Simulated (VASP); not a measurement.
# Co (P6_3/mmc) in VASP: notebook, part 2 of 2

VASP 6.6.1. Earlier steps stand in the parts before.

### 5 Single point, revPBE, collinear spin, ferromagnetic start

The input, INCAR:

```
  ALGO = Normal
  EDIFF = 1E-6
  ENCUT = 690
  GGA = RE
  GGA_COMPAT = False
  ISIF = 2
  ISMEAR = -1
  ISPIN = 2
  LASPH = True
  LCHARG = False
  LMAXMIX = 4
  LORBIT = 11
  LREAL = False
  LWAVE = False
  MAGMOM = 2 2
  NBANDS = 28
  NELM = 200
  PREC = Accurate
  SIGMA = 0.05
```

The input, KPOINTS:

```
k-points
0
Gamma
  12 12 7
```

The input, POSCAR:

```
Co
1.0
    2.4719999032      0.0000000000      0.0000000000
   -1.2359999516      2.1408147143      0.0000000000
    0.0000000000      0.0000000000      4.0211440800
Co
2
Direct
    0.6666666667      0.3333333333      0.7500000000
    0.3333333333      0.6666666667      0.2500000000
```

Potentials or basis: VASP PAW PBE potentials, release 64 (Co_sv).

On the command line:

```
$ cat potpaw_PBE.64/Co_sv/POTCAR > POTCAR
$ mpirun -np 1 vasp_std > vasp.out
```

OUTCAR:

```text
EDIFF = 1E-6
   ENCUT = 690
   GGA = RE
   ISIF = 2
   ISMEAR = -1
   ISPIN = 2
   LASPH = True
   LORBIT = 11
   LREAL = False
   NELM = 200
   PREC = Accurate

 ion  position               nearest neighbor table
   1  0.667  0.333  0.750-   2 2.47   2 2.47   2 2.47   2 2.47   2 2.47   2 2.47
   2  0.333  0.667  0.250-   1 2.47   1 2.47   1 2.47   1 2.47   1 2.47   1 2.47

  LATTYP: Found a hexagonal cell.
 ALAT       =     2.4719999032
 C/A-ratio  =     1.6266764715

  Lattice vectors:

 A1 = (   2.4719999032,   0.0000000000,   0.0000000000)
 A2 = (  -1.2359999516,   2.1408147143,   0.0000000000)
 A3 = (   0.0000000000,   0.0000000000,   4.0211440800)

Analysis of symmetry for initial positions (statically):
=====================================================================
 Subroutine PRICEL returns:
 Original cell was already a primitive cell.

 Routine SETGRP: Setting up the symmetry group for a
 hexagonal supercell.

 Subroutine GETGRP returns: Found 24 space group operations
 (whereof 12 operations were pure point group operations)
 out of a pool of 24 trial point group operations.

The static configuration has the point symmetry D_3d.
 The point group associated with its full space group is D_6h.

Analysis of symmetry for dynamics (positions and initial velocities):
=====================================================================
 Subroutine PRICEL returns:
 Original cell was already a primitive cell.

 Routine SETGRP: Setting up the symmetry group for a
 hexagonal supercell.

 Subroutine GETGRP returns: Found 24 space group operations
 (whereof 12 operations were pure point group operations)
 out of a pool of 24 trial point group operations.

The dynamic configuration has the point symmetry D_3d.
 The point group associated with its full space group is D_6h.

Analysis of structural, dynamic, and magnetic symmetry:
=====================================================================
[... 153 lines left out ...]
  ext. energy  EPLUGINS =         0.00000000
  ---------------------------------------------------
  free energy    TOTEN  =       -13.41007794 eV

  energy without entropy =      -13.39454762  energy(sigma->0) =      -13.40231278

 E-fermi :  12.4371     XC(G=0): -13.9225

 val. band max:       12.4215060601   @ k =   0.2500   0.1667   0.4286
 cond. band min:      12.4386813350   @ k =   0.0000   0.0000   0.1429
 fundamental gap:      0.0171752749
 Fermi energy:        12.4370605863

 spin component 1

 k-point     1 :       0.0000    0.0000    0.0000
  band No.  band energies     occupation
      1     -83.7932      1.00000
      2     -83.7335      1.00000
      3     -47.1415      1.00000
      4     -46.8392      1.00000
      5     -46.8392      1.00000
      6     -46.7972      1.00000
[... 733 lines left out ...]
     27      35.7704      0.00000
     28      37.3434      0.00000

 [... further k-points ...]

 spin component 2

 k-point     1 :       0.0000    0.0000    0.0000
  band No.  band energies     occupation
      1     -81.7109      1.00000
      2     -81.6467      1.00000
      3     -45.1202      1.00000
      4     -44.7971      1.00000
      5     -44.7971      1.00000
      6     -44.7446      1.00000
[... 733 lines left out ...]
     27      36.1148      0.00000
     28      37.6734      0.00000

 [... further k-points ...]

------------------------ aborting loop because EDIFF is reached ----------------------------------------

  FORCE on cell =-STRESS in cart. coord.  units (eV):
  Direction    XX          YY          ZZ          XY          YZ          ZX
  --------------------------------------------------------------------------------------
  -------------------------------------------------------------------------------------
  Total        1.0881117      1.0881117      0.7250316     -0.0000000      0.0000000      0.0000000
  in kB       81.9231980     81.9231980     54.5871410     -0.0000000      0.0000000      0.0000000
  external PRESSURE =      72.8111790 kB  Pullay stress =       0.0000000 kB

 VOLUME and BASIS-vectors are now :
 -----------------------------------------------------------------------------
  energy-cutoff  :      690.00
  volume of cell :       21.28
      direct lattice vectors                 reciprocal lattice vectors
     2.471999903  0.000000000  0.000000000     0.404530760  0.233555943  0.000000000
    -1.235999952  2.140814714  0.000000000     0.000000000  0.467111887  0.000000000
     0.000000000  0.000000000  4.021144080     0.000000000  0.000000000  0.248685444

 POSITION                                       TOTAL-FORCE (eV/Angst)
 -----------------------------------------------------------------------------------
      1.23600      0.71360      3.01586        -0.000000      0.000000      0.000000
     -0.00000      1.42721      1.00529         0.000000     -0.000000      0.000000
 -----------------------------------------------------------------------------------
    total drift:                               -0.000000      0.000000     -0.000000

  FREE ENERGIE OF THE ION-ELECTRON SYSTEM (eV)
  ---------------------------------------------------
  free  energy   TOTEN  =       -13.4100779420 eV

  energy  without entropy=      -13.3945476163  energy(sigma->0) =      -13.40231278

 total charge

# of ion       s       p       d       tot
------------------------------------------
    1        2.249   6.128   6.694  15.070
    2        2.249   6.128   6.694  15.070
--------------------------------------------------
tot          4.497  12.255  13.388  30.141

 magnetization (x)

# of ion       s       p       d       tot
------------------------------------------
    1       -0.005  -0.015   1.711   1.691
    2       -0.005  -0.015   1.711   1.691
--------------------------------------------------
tot         -0.009  -0.031   3.423   3.383
```

Run time: 1.7 min. Hardware: 1 thread of Intel Xeon Platinum 8259CL at 2.50GHz (Skylake/Cascade Lake), shared host; peak memory 0.22 GiB.

Results:

| Item | Value |
| --- | --- |
| Free energy | -13.4101 eV |
| Pressure | 7.3 GPa |
| Net moment | 3.23 μB per cell |
| Site moments | Co +1.69 μB |
| Valence electrons inside the program's atomic spheres | Co 15.07 |

Levels at points of the mesh, in eV from the Fermi level:
Spin up:
```tsv
k point	band 17	band 18	band 19	band 20	band 21	band 22
(0.00, 0.00, 0.00)	-1.95	-0.84	-0.84	-0.24	6.40	22.05
(0.50, 0.00, 0.00)	-0.62	-0.53	1.32	3.39	9.74	10.42
```
Spin down:
```
           k point  band 13  band 14  band 15  band 16  band 17  band 18
(0.00, 0.00, 0.00)    -0.97    -0.60    -0.60    -0.36    -0.13    -0.13
(0.50, 0.00, 0.00)    -1.11    -1.09    -0.65     1.26     1.37     1.43
```

Caveat: the cell stands under pressure; the PAW data sets were made with another functional, which shifts forces and pressure a little.

### 6 Overview

| level | cell | smearing | gap on the mesh (eV) | pressure (GPa) | moment (μB) |
| --- | --- | --- | --- | --- | --- |
| PBE | a = 2.472, b = 2.472, c = 4.021 Å, angles 90.0, 90.0, 120.0°, 2 atoms | gaussian 0.022 eV | none | 3.4 | 3.22 |
| PBEsol | a = 2.440, b = 2.440, c = 3.939 Å, angles 90.0, 90.0, 120.0°, 2 atoms | fermi-dirac 0.05 eV | none | 3.3 | 3.07 |
| revPBE | a = 2.472, b = 2.472, c = 4.021 Å, angles 90.0, 90.0, 120.0°, 2 atoms | fermi-dirac 0.05 eV | none | 7.3 | 3.23 |

Alike in all rows: task single point; potentials or basis VASP PAW PBE potentials, release 64 (Co_sv); spin collinear, ferromagnetic start; k mesh 12 × 12 × 7; cutoff (eV) 690.

Caveats: the cell stands under pressure; the PAW data sets were made with another functional, which shifts forces and pressure a little (at least some runs).

Absolute energies hang on the potentials; compare differences alone.
